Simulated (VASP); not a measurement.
# Sn2F (P6/mmm) in VASP: a series of runs

Runs on Sn2F. Level: PBE. Tasks: single point, relaxation of cell and atoms.

All numbers are computed with VASP 6.6.1; they aren't measurements. Logs are shortened: lines on timing, memory, paths and dates and some standing lists are left out, and cuts for length are marked.

### Step 1. The cell of the first run

It takes space group P6/mmm (No. 191, hexagonal). The conventional cell has a = 5.113 Å, b = 5.113 Å, c = 2.904 Å, α = 90.00°, β = 90.00°, γ = 120.00°. Sn (site symmetry -6m2) has 5 Sn at 2.90 to 2.95 Å and 6 F at 3.29 Å within 3.8 Å. Within 3.8 Å of F (site symmetry 6/mmm) lie 2 F at 2.90 Å and 12 Sn at 3.29 Å.

The cell was generated, and may not be a known phase.

### Step 2. Single point, PBE

Contents of INCAR:

```
SYSTEM = Sn2F
PREC = Accurate
ENCUT = 520
EDIFF = 1E-6
ISMEAR = 0
SIGMA = 0.1
LREAL = .False.
LASPH = .True.
NELM = 60
ALGO = Normal
ISIF = 2
LWAVE = .False.
LCHARG = .True.
GGA = PE
LELF = .True.
LVHAR = .True.
NBANDS = 24
```

Contents of KPOINTS:

```
Automatic mesh
0
Gamma
  6 6 4
  0 0 0
```

Contents of POSCAR:

```
Sn2F
1.0
    5.1128330138      0.0000000000      0.0000000000
   -2.5564165069      4.4278432753      0.0000000000
    0.0000000000      0.0000000000      2.9037148099
Sn F
2 1
Direct
    0.6666666667      0.3333333333      0.5000000000
    0.3333333333      0.6666666667      0.5000000000
    0.0000000000      0.0000000000      0.0000000000
```

Potentials or basis: VASP PAW PBE potentials, release 64 (Sn_d, F).

Started as:

```console
$ cat potpaw_PBE.64/Sn_d/POTCAR potpaw_PBE.64/F/POTCAR > POTCAR
$ mpirun -np 1 vasp_std > vasp.out
```

OUTCAR:

```text
SYSTEM = Sn2F
   PREC = Accurate
   ENCUT = 520
   EDIFF = 1E-6
   ISMEAR = 0
   LREAL = .False.
   LASPH = .True.
   NELM = 60
   ISIF = 2
   GGA = PE

 ion  position               nearest neighbor table
   1  0.667  0.333  0.500-   2 2.95   2 2.95   2 2.95
   2  0.333  0.667  0.500-   1 2.95   1 2.95   1 2.95
   3  0.000  0.000  0.000-

  LATTYP: Found a hexagonal cell.
 ALAT       =     5.1128330138
 C/A-ratio  =     0.5679267839

  Lattice vectors:

 A1 = (   5.1128330138,   0.0000000000,   0.0000000000)
 A2 = (  -2.5564165069,   4.4278432753,   0.0000000000)
 A3 = (   0.0000000000,   0.0000000000,   2.9037148099)

Analysis of symmetry for initial positions (statically):
=====================================================================
 Subroutine PRICEL returns:
 Original cell was already a primitive cell.

 Routine SETGRP: Setting up the symmetry group for a
 hexagonal supercell.

 Subroutine GETGRP returns: Found 24 space group operations
 (whereof 24 operations were pure point group operations)
 out of a pool of 24 trial point group operations.

The static configuration has the point symmetry D_6h.

Analysis of symmetry for dynamics (positions and initial velocities):
=====================================================================
 Subroutine PRICEL returns:
 Original cell was already a primitive cell.

 Routine SETGRP: Setting up the symmetry group for a
 hexagonal supercell.

 Subroutine GETGRP returns: Found 24 space group operations
 (whereof 24 operations were pure point group operations)
 out of a pool of 24 trial point group operations.

The dynamic configuration has the point symmetry D_6h.

 Subroutine INISYM returns: Found 24 space group operations
 (whereof 24 operations are pure point group operations),
 and found     1 'primitive' translations

----------------------------------------------------------------------------------------

                                     Primitive cell

  volume of cell :      65.7367

  direct lattice vectors                    reciprocal lattice vectors
     5.112833014  0.000000000  0.000000000     0.195586282  0.112921793  0.000000000
    -2.556416507  4.427843275  0.000000000     0.000000000  0.225843585  0.000000000
     0.000000000  0.000000000  2.903714810     0.000000000  0.000000000  0.344386438

  length of vectors
     5.112833014  5.112833014  2.903714810     0.225843585  0.225843585  0.344386438

[... 75 lines left out ...]
   LASPH  =      T    aspherical Exc in radial PAW
   ENCUT  =  520.0 eV  38.22 Ry    6.18 a.u.   9.51  9.51  5.40*2*pi/ulx,y,z
   NELM   =     60;   NELMIN=  2; NELMDL= -5     # of ELM steps
   EDIFF  = 0.1E-05   stopping-criterion for ELM
   LREAL  =      F    real-space projection
   EDIFFG = 0.1E-04   stopping-criterion for IOM
   NSW    =      0    number of steps for IOM
   IBRION =     -1    ionic relax: 0-MD 1-quasi-New 2-CG
   NFREE  =      0    steps in history (QN), initial steepest desc. (CG)
   ISIF   =      2    stress and relaxation
   ISYM   =      2    0-nonsym 1-usesym 2-fastsym
   POTIM  = 0.5000    time-step for ionic-motion
   TEBEG  =    0.0;   TEEND  =   0.0 temperature during run
   PSTRESS=    0.0 pullay stress
   NELECT =      35.0000    total number of electrons
   NUPDOWN=      -1.0000    fix difference up-down
   EMIN   =  10.00;   EMAX   =-10.00  energy-range for DOS
   EFERMI =   0.00;   METHOD = LEGACY
   ISMEAR =     0;   SIGMA  =   0.10  broadening in eV -4-tet -1-fermi 0-gaus
   EFERMI_NEDOS =   21; number of points for ismear=-14 and -15
   IALGO  =     38    algorithm
   IMIX   =      4    mixing-type and parameters
     AMIX     =   0.40;   BMIX     =  1.00
     AMIX_MAG =   1.60;   BMIX_MAG =  1.00
  volume/ion in A,a.u.               =      21.91       147.87
  Fermi-wavevector in a.u.,A,eV,Ry     =   1.326870  2.507420 23.954185  1.760583
  Thomas-Fermi vector in A             =   2.456224
   LORBIT       =      0    0 simple, 1 ext, 2 COOP (PROOUT), +10 PAW based schemes
   GGA     = PE    functional components
   LHFCALC =     F    Hartree Fock is set to
   AEXX    =    0.0000 exact exchange contribution
   IVDW    =     0    specifies the selected vdW correction
   LEPSILON=     F    determine dielectric tensor
   LRPA    =     F    only Hartree local field effects (RPA)
 non-spin polarized calculation
 Gauss-broadening in eV      SIGMA  =   0.10
  energy-cutoff  :      520.00
  volume of cell :       65.74
 maximum number of plane-waves:      1812
 NGX is ok and might be reduce to    40

 number of electron      35.0000002 magnetization

 Free energy of the ion-electron system (eV)
  ---------------------------------------------------
  ext. energy  EPLUGINS =         0.00000000
  ---------------------------------------------------
  free energy    TOTEN  =       -11.45345753 eV

  energy without entropy =      -11.44841235  energy(sigma->0) =      -11.45093494

 E-fermi :   5.9249     XC(G=0): -10.0452

 val. band max:        5.8045974429   @ k =   0.3333   0.0000   0.0000
 cond. band min:       5.9400224914   @ k =   0.3333   0.0000   0.5000
 fundamental gap:      0.1354250485
 Fermi energy:         5.9248926960

 k-point     1 :       0.0000    0.0000    0.0000
  band No.  band energies     occupation
      1     -15.9742      2.00000
      2     -15.8143      2.00000
      3     -15.6846      2.00000
      4     -15.6846      2.00000
      5     -15.5381      2.00000
      6     -15.5381      2.00000
[... 556 lines left out ...]
     23      15.1125      0.00000
     24      15.1125      0.00000

------------------------ aborting loop because EDIFF is reached ----------------------------------------

  FORCE on cell =-STRESS in cart. coord.  units (eV):
  Direction    XX          YY          ZZ          XY          YZ          ZX
  --------------------------------------------------------------------------------------
  -------------------------------------------------------------------------------------
  Total        0.0420011      0.0420011     -0.0424646      0.0000000      0.0000000     -0.0000000
  in kB        1.0236776      1.0236776     -1.0349757      0.0000000      0.0000000     -0.0000000
  external PRESSURE =       0.3374598 kB  Pullay stress =       0.0000000 kB

 VOLUME and BASIS-vectors are now :
 -----------------------------------------------------------------------------
  energy-cutoff  :      520.00
  volume of cell :       65.74
      direct lattice vectors                 reciprocal lattice vectors
     5.112833014  0.000000000  0.000000000     0.195586282  0.112921793  0.000000000
    -2.556416507  4.427843275  0.000000000     0.000000000  0.225843585  0.000000000
     0.000000000  0.000000000  2.903714810     0.000000000  0.000000000  0.344386438

 POSITION                                       TOTAL-FORCE (eV/Angst)
 -----------------------------------------------------------------------------------
      2.55642      1.47595      1.45186         0.000000      0.000000      0.000000
     -0.00000      2.95190      1.45186        -0.000000      0.000000      0.000000
      0.00000      0.00000      0.00000        -0.000000      0.000000      0.000000
 -----------------------------------------------------------------------------------
    total drift:                               -0.000000     -0.000000      0.000000

  FREE ENERGIE OF THE ION-ELECTRON SYSTEM (eV)
  ---------------------------------------------------
  free  energy   TOTEN  =       -11.4534575260 eV

  energy  without entropy=      -11.4484123518  energy(sigma->0) =      -11.45093494
```

OSZICAR:

```text
N       E                     dE             d eps       ncg     rms          rms(c)
DAV:   1     0.315000694552E+03    0.31500E+03   -0.17598E+04  1048   0.217E+03
DAV:   2     0.243888954763E+02   -0.29061E+03   -0.27934E+03  1032   0.522E+02
DAV:   3    -0.119588530043E+02   -0.36348E+02   -0.35896E+02  1208   0.158E+02
DAV:   4    -0.131256039984E+02   -0.11668E+01   -0.11657E+01  1136   0.316E+01
DAV:   5    -0.131590331426E+02   -0.33429E-01   -0.33428E-01  1480   0.533E+00    0.687E+00
DAV:   6    -0.115691159589E+02    0.15899E+01   -0.58888E+00  1240   0.164E+01    0.326E+00
DAV:   7    -0.115013285847E+02    0.67787E-01   -0.60317E-01  1152   0.409E+00    0.145E+00
DAV:   8    -0.114524785013E+02    0.48850E-01   -0.16466E-01  1376   0.337E+00    0.251E-01
DAV:   9    -0.114530683587E+02   -0.58986E-03   -0.93958E-03  1096   0.734E-01    0.133E-01
DAV:  10    -0.114535739283E+02   -0.50557E-03   -0.12371E-03  1360   0.492E-01    0.463E-02
DAV:  11    -0.114534929212E+02    0.81007E-04   -0.60290E-04  1256   0.299E-01    0.287E-02
DAV:  12    -0.114534587739E+02    0.34147E-04   -0.10656E-04  1304   0.875E-02    0.105E-02
DAV:  13    -0.114534585113E+02    0.26265E-06   -0.21667E-05  1120   0.327E-02    0.573E-03
DAV:  14    -0.114534575260E+02    0.98527E-06   -0.28407E-06   920   0.140E-02
   1 F= -.11453458E+02 E0= -.11450935E+02  d E =-.504517E-02
```

Wall time 30 s (1 thread of Intel Xeon Platinum 8559C (Emerald Rapids), shared host); peak memory 0.2 GiB.

What came out:

- Free energy: -11.4535 eV
- Pressure: 0.0 GPa
- Band gap on the k mesh: zero (an odd number of electrons rules out a gap without spin polarisation)

Levels at points of the mesh, in eV from the Fermi level:
| k point | band 14 | band 15 | band 16 | band 17 | band 18 | band 19 | band 20 | band 21 | band 22 | band 23 |
| --- | --- | --- | --- | --- | --- | --- | --- | --- | --- | --- |
| (0.00, 0.00, 0.00) | -2.95 | -2.95 | -2.26 | -2.26 | -1.36 | 3.32 | 3.32 | 7.52 | 8.61 | 11.91 |
| (0.50, 0.00, 0.00) | -4.09 | -2.08 | -1.35 | -0.98 | -0.35 | 4.17 | 4.77 | 8.09 | 8.47 | 9.22 |
| (0.00, 0.00, 0.50) | -2.40 | -2.27 | -2.27 | -0.47 | -0.35 | 0.65 | 0.65 | 4.88 | 4.88 | 5.77 |
| (0.50, 0.00, 0.50) | -3.93 | -2.51 | -2.31 | -2.10 | -1.27 | -0.15 | 3.49 | 5.84 | 6.78 | 7.73 |

Caveat: the k points lie up to 0.54 Å⁻¹ apart, too coarse for converged energies and pressures of a metal; spin-orbit coupling is left out, which moves the levels of the heavy elements.

(Part 1 of 2 ends here.)

The gap in the log of VASP goes by the Fermi energy; the results here count the filled bands.